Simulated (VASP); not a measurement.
# Pt in VASP: a series of runs

The runs below take Pt through single point, with PBEsol.

Program: VASP 6.6.1. These are calculated values, not measurements. Logs are shortened: lines on timing, memory, paths and dates and some standing lists are left out, and cuts for length are marked.

## Step 1: The cell of the first run

It takes space group I4/mmm (No. 139, tetragonal). Conventional cell: a = 3.168 Å, b = 3.168 Å, c = 3.327 Å, α = 90.00°, β = 90.00°, γ = 90.00°. Pt (site symmetry 4/mmm) has 14 Pt at 2.79 to 3.33 Å within 3.7 Å.

## Step 2: Single point, PBEsol (strain +0.000 along x and y, +0.050 along z)

Input file INCAR:

```
SYSTEM = Pt
  PREC = Accurate
  ENCUT = 500
  EDIFF = 1E-6
  ISMEAR = 0
  SIGMA = 0.15
  LREAL = .FALSE.
  LASPH = .TRUE.
  NELM = 120
  ALGO = Normal
  ISIF = 2
  LWAVE = .FALSE.
  LCHARG = .TRUE.
  GGA = PS
  LELF = .TRUE.
  LVHAR = .TRUE.
  NBANDS = 11
  GGA_COMPAT = .FALSE.
```

Input file KPOINTS:

```
regular mesh
0
G
  22 22 22
  0 0 0
```

Input file POSCAR:

```
Pt
1.0
   -1.5842200000      1.5842200000      1.6634310000
    1.5842200000     -1.5842200000      1.6634310000
    1.5842200000      1.5842200000     -1.6634310000
Pt
1
Direct
    0.0000000000      0.0000000000      0.0000000000
```

Potentials or basis: VASP PAW PBE potentials, release 64 (Pt).

The run is started by

```sh
cat potpaw_PBE.64/Pt/POTCAR > POTCAR
mpirun -np 1 vasp_std > vasp.out
```

OUTCAR:

```text
SYSTEM = Pt
   PREC = Accurate
   ENCUT = 500
   EDIFF = 1E-6
   ISMEAR = 0
   LREAL = .FALSE.
   LASPH = .TRUE.
   NELM = 120
   ISIF = 2
   GGA = PS

 ion  position               nearest neighbor table
   1  0.000  0.000  0.000-

  LATTYP: Found a body centered tetragonal cell.
 ALAT       =     3.1684400000
 C/A-ratio  =     1.0500000000

  Lattice vectors:

 A1 = (  -1.5842200000,   1.5842200000,   1.6634310000)
 A2 = (   1.5842200000,  -1.5842200000,   1.6634310000)
 A3 = (   1.5842200000,   1.5842200000,  -1.6634310000)

Analysis of symmetry for initial positions (statically):
=====================================================================
 Subroutine PRICEL returns:
 Original cell was already a primitive cell.

 Routine SETGRP: Setting up the symmetry group for a
 body centered tetragonal supercell.

 Subroutine GETGRP returns: Found 16 space group operations
 (whereof 16 operations were pure point group operations)
 out of a pool of 16 trial point group operations.

The static configuration has the point symmetry D_4h.

Analysis of symmetry for dynamics (positions and initial velocities):
=====================================================================
 Subroutine PRICEL returns:
 Original cell was already a primitive cell.

 Routine SETGRP: Setting up the symmetry group for a
 body centered tetragonal supercell.

 Subroutine GETGRP returns: Found 16 space group operations
 (whereof 16 operations were pure point group operations)
 out of a pool of 16 trial point group operations.

The dynamic configuration has the point symmetry D_4h.

 Subroutine INISYM returns: Found 16 space group operations
 (whereof 16 operations are pure point group operations),
 and found     1 'primitive' translations

----------------------------------------------------------------------------------------

                                     Primitive cell

  volume of cell :      16.6992

  direct lattice vectors                    reciprocal lattice vectors
    -1.584220000  1.584220000  1.663431000     0.000000000  0.315612731  0.300583553
     1.584220000 -1.584220000  1.663431000     0.315612731  0.000000000  0.300583553
     1.584220000  1.584220000 -1.663431000     0.315612731  0.315612731  0.000000000

  length of vectors
     2.790431635  2.790431635  2.790431635     0.435846152  0.435846152  0.446343804

  position of ions in fractional coordinates (direct lattice)
     0.000000000  0.000000000  0.000000000

  ion indices of the primitive-cell ions
   primitive index   ion index
                 1           1

----------------------------------------------------------------------------------------

 KPOINTS: regular mesh

Automatic generation of k-mesh.
 Grid dimensions read from file:
 generate k-points for:   22   22   22

 Generating k-lattice:

  Cartesian coordinates                     Fractional coordinates (reciprocal lattice)
     0.000000000  0.014346033  0.013662889     0.045454545  0.000000000  0.000000000
     0.014346033  0.000000000  0.013662889     0.000000000  0.045454545  0.000000000
     0.014346033  0.014346033  0.000000000     0.000000000  0.000000000  0.045454545

  Length of vectors
     0.019811189  0.019811189  0.020288355

  Shift w.r.t. Gamma in fractional coordinates (k-lattice)
     0.000000000  0.000000000  0.000000000

 Subroutine IBZKPT returns following result:
 ===========================================

 Found    834 irreducible k-points:

 Following reciprocal coordinates:
            Coordinates               Weight
  0.000000  0.000000  0.000000      1.000000
  0.045455 -0.000000  0.000000      8.000000
  0.090909 -0.000000  0.000000      8.000000
  0.136364 -0.000000  0.000000      8.000000
  0.181818 -0.000000  0.000000      8.000000
  0.227273 -0.000000  0.000000      8.000000
[... 16 lines left out ...]
  0.500000  0.045455  0.000000     16.000000
 -0.454545  0.045455 -0.000000     16.000000
 [... further k-points ...]
   k-points           NKPTS =    834   k-points in BZ     NKDIM =    834   number of bands    NBANDS=     11
   number of dos      NEDOS =    301   number of ions     NIONS =      1
   total plane-waves  NPLWV =   8000
   dimension x,y,z NGX =    20 NGY =   20 NGZ =   20
   dimension x,y,z NGXF=    40 NGYF=   40 NGZF=   40
   ions per type =               1
   NGX,Y,Z   is equivalent  to a cutoff of  11.92, 11.92, 11.92 a.u.
   NGXF,Y,Z  is equivalent  to a cutoff of  23.83, 23.83, 23.83 a.u.
 SYSTEM =  Pt
   PREC   = accura    normal or accurate (medium, high low for compatibility)
   ISTART =      0    job   : 0-new  1-cont  2-samecut
   ICHARG =      2    charge: 1-file 2-atom 10-const
   ISPIN  =      1    spin polarized calculation?
   LNONCOLLINEAR =      F non collinear calculations
   LSORBIT =      F    spin-orbit coupling
   LASPH  =      T    aspherical Exc in radial PAW
   ENCUT  =  500.0 eV  36.75 Ry    6.06 a.u.   5.09  5.09  5.09*2*pi/ulx,y,z
   NELM   =    120;   NELMIN=  2; NELMDL= -5     # of ELM steps
   EDIFF  = 0.1E-05   stopping-criterion for ELM
   LREAL  =      F    real-space projection
   EDIFFG = 0.1E-04   stopping-criterion for IOM
   NSW    =      0    number of steps for IOM
   IBRION =     -1    ionic relax: 0-MD 1-quasi-New 2-CG
   NFREE  =      0    steps in history (QN), initial steepest desc. (CG)
   ISIF   =      2    stress and relaxation
   ISYM   =      2    0-nonsym 1-usesym 2-fastsym
   POTIM  = 0.5000    time-step for ionic-motion
   TEBEG  =    0.0;   TEEND  =   0.0 temperature during run
   PSTRESS=    0.0 pullay stress
   NELECT =      10.0000    total number of electrons
   NUPDOWN=      -1.0000    fix difference up-down
   EMIN   =  10.00;   EMAX   =-10.00  energy-range for DOS
   EFERMI =   0.00;   METHOD = LEGACY
   ISMEAR =     0;   SIGMA  =   0.15  broadening in eV -4-tet -1-fermi 0-gaus
   EFERMI_NEDOS =   21; number of points for ismear=-14 and -15
   IALGO  =     38    algorithm
   IMIX   =      4    mixing-type and parameters
     AMIX     =   0.40;   BMIX     =  1.00
     AMIX_MAG =   1.60;   BMIX_MAG =  1.00
  volume/ion in A,a.u.               =      16.70       112.69
  Fermi-wavevector in a.u.,A,eV,Ry     =   1.379885  2.607605 25.906619  1.904083
  Thomas-Fermi vector in A             =   2.504813
   LORBIT       =      0    0 simple, 1 ext, 2 COOP (PROOUT), +10 PAW based schemes
   GGA     = PS    functional components
   LHFCALC =     F    Hartree Fock is set to
   AEXX    =    0.0000 exact exchange contribution
   IVDW    =     0    specifies the selected vdW correction
   LEPSILON=     F    determine dielectric tensor
   LRPA    =     F    only Hartree local field effects (RPA)
 non-spin polarized calculation
 Gauss-broadening in eV      SIGMA  =   0.15
  energy-cutoff  :      500.00
  volume of cell :       16.70
 maximum number of plane-waves:       438
   NGX = 11   NGY = 11   NGZ = 11

 number of electron      10.0000001 magnetization

 Free energy of the ion-electron system (eV)
  ---------------------------------------------------
  ext. energy  EPLUGINS =         0.00000000
  ---------------------------------------------------
  free energy    TOTEN  =        -6.75645423 eV

  energy without entropy =       -6.74251346  energy(sigma->0) =       -6.74948384

 E-fermi :   9.0591     XC(G=0): -13.0247

 val. band max:        9.0582882813   @ k =  -0.2273  -0.3182   0.2273
 cond. band min:       9.0619389219   @ k =  -0.4091  -0.4091   0.0455
 fundamental gap:      0.0036506405
 Fermi energy:         9.0591391946

 k-point     1 :       0.0000    0.0000    0.0000
  band No.  band energies     occupation
      1       0.0581      2.00000
      2       5.7562      2.00000
      3       5.7562      2.00000
      4       6.1220      2.00000
      5       7.9209      2.00000
      6       8.3764      2.00000
      7      25.5875      0.00000
      8      26.4447      0.00000
      9      26.4447      0.00000
     10      34.1794      0.00000
     11      35.1740      0.00000

 k-point     2 :       0.0455   -0.0000    0.0000
  band No.  band energies     occupation
      1       0.1370      2.00000
      2       5.7586      2.00000
      3       5.7710      2.00000
      4       6.1395      2.00000
      5       7.8955      2.00000
      6       8.3622      2.00000
      7      25.6540      0.00000
      8      26.4615      0.00000
      9      26.5564      0.00000
     10      33.1269      0.00000
     11      34.4965      0.00000

 k-point     3 :       0.0909   -0.0000    0.0000
  band No.  band energies     occupation
      1       0.3696      2.00000
      2       5.7621      2.00000
      3       5.7629      2.00000
      4       6.2468      2.00000
      5       7.8242      2.00000
      6       8.3304      2.00000
      7      25.8070      0.00000
      8      26.4376      0.00000
      9      26.8860      0.00000
     10      31.8784      0.00000
     11      33.0026      0.00000

 k-point     4 :       0.1364   -0.0000    0.0000
  band No.  band energies     occupation
      1       0.7426      2.00000
      2       5.6746      2.00000
      3       5.7633      2.00000
      4       6.5018      2.00000
      5       7.7291      2.00000
      6       8.3004      2.00000
      7      25.8491      0.00000
      8      26.1721      0.00000
      9      27.4172      0.00000
     10      31.0296      0.00000
     11      31.7312      0.00000

 k-point     5 :       0.1818   -0.0000    0.0000
  band No.  band energies     occupation
      1       1.2285      2.00000
      2       5.5328      2.00000
      3       5.7635      2.00000
      4       6.8834      2.00000
      5       7.6497      2.00000
      6       8.2835      2.00000
      7      25.0677      0.00000
      8      25.8620      0.00000
      9      28.1235      0.00000
     10      30.7752      0.00000
     11      31.1062      0.00000
[... 211 lines left out ...]
 k-point    21 :       0.4091    0.0455    0.0000
  band No.  band energies     occupation
      1       3.0158      2.00000
      2       4.7682      2.00000
      3       7.6909      2.00000
      4       8.0054      2.00000
      5       8.7308      1.99804
      6       9.9881      0.00000
      7      15.8778      0.00000
      8      22.7185      0.00000
      9      25.0233      0.00000
     10      32.4395      0.00000
     11      32.8464      0.00000

 k-point    22 :       0.4545    0.0455    0.0000
  band No.  band energies     occupation
      1       3.0148      2.00000
      2       4.7235      2.00000
      3       7.7502      2.00000
      4       8.2268      2.00000
      5       9.0815      0.83312
      6      10.3570      0.00000
      7      14.8792      0.00000
      8      22.5196      0.00000
      9      24.6209      0.00000
     10      32.2309      0.00000
     11      33.2615      0.00000

 k-point    23 :       0.5000    0.0455    0.0000
  band No.  band energies     occupation
      1       3.0145      2.00000
      2       4.7221      2.00000
      3       7.7017      2.00000
      4       8.3138      2.00000
      5       9.0713      0.90860
      6      10.3563      0.00000
      7      14.8500      0.00000
      8      22.5144      0.00000
      9      24.6287      0.00000
     10      32.1452      0.00000
     11      33.3278      0.00000

 k-point    24 :      -0.4545    0.0455   -0.0000
  band No.  band energies     occupation
      1       3.0153      2.00000
      2       4.7641      2.00000
      3       7.5717      2.00000
      4       8.2401      2.00000
      5       8.6887      1.99952
      6       9.9783      0.00000
      7      15.8093      0.00000
      8      22.7033      0.00000
      9      25.0477      0.00000
     10      32.1481      0.00000
     11      33.0726      0.00000

 [... further k-points ...]

------------------------ aborting loop because EDIFF is reached ----------------------------------------

  FORCE on cell =-STRESS in cart. coord.  units (eV):
  Direction    XX          YY          ZZ          XY          YZ          ZX
  --------------------------------------------------------------------------------------
  -------------------------------------------------------------------------------------
  Total       -2.2550830     -2.2550830     -1.8991716      0.0000000      0.0000000     -0.0000000
  in kB     -216.3601845   -216.3601845   -182.2128592      0.0000000      0.0000000     -0.0000000
  external PRESSURE =    -204.9777428 kB  Pullay stress =       0.0000000 kB

 VOLUME and BASIS-vectors are now :
 -----------------------------------------------------------------------------
  energy-cutoff  :      500.00
  volume of cell :       16.70
      direct lattice vectors                 reciprocal lattice vectors
    -1.584220000  1.584220000  1.663431000     0.000000000  0.315612731  0.300583553
     1.584220000 -1.584220000  1.663431000     0.315612731  0.000000000  0.300583553
     1.584220000  1.584220000 -1.663431000     0.315612731  0.315612731  0.000000000

 POSITION                                       TOTAL-FORCE (eV/Angst)
 -----------------------------------------------------------------------------------
      0.00000      0.00000      0.00000         0.000000     -0.000000      0.000000
 -----------------------------------------------------------------------------------
    total drift:                                0.000000     -0.000000      0.000000

  FREE ENERGIE OF THE ION-ELECTRON SYSTEM (eV)
  ---------------------------------------------------
  free  energy   TOTEN  =        -6.7564542310 eV

  energy  without entropy=       -6.7425134552  energy(sigma->0) =       -6.74948384
```

Run time: 2.6 min. Hardware: 1 thread of Intel Xeon 8481C, shared host; peak memory 0.25 GiB.

What came out:

```
Free energy            : -6.7565 eV
Pressure               : -20.5 GPa
Band gap on the k mesh : zero (bands 5 and 6 overlap by 1.98 eV)
```

Stress tensor (GPa, compression positive):
```
-21.64   0.00   0.00
  0.00 -21.64   0.00
  0.00   0.00 -18.22
```

Levels at points of the mesh, in eV from the Fermi level:
```
           k point  band 2  band 3  band 4  band 5  band 6  band 7  band 8  band 9
(0.00, 0.00, 0.00)   -3.30   -3.30   -2.94   -1.14   -0.68   16.53   17.39   17.39
(0.50, 0.00, 0.00)   -4.35   -1.31   -0.58    0.29    0.90    5.69   13.41   15.73
(0.50, 0.50, 0.00)   -4.76   -0.76   -0.46    0.59    0.99    6.08   12.83   14.60
(0.50, 0.50, 0.50)   -5.54    0.39    0.51    0.51    6.57    7.97    7.97   11.83
```

Caveat: the cell differs from its parent crystal (strain +0.000 along x and y, +0.050 along z); the cell stands under tension; the PAW data sets were made with another functional, which shifts forces and pressure a little; spin-orbit coupling is left out, which moves the levels of the heavy elements.

(Part 1 of 2 ends here.)
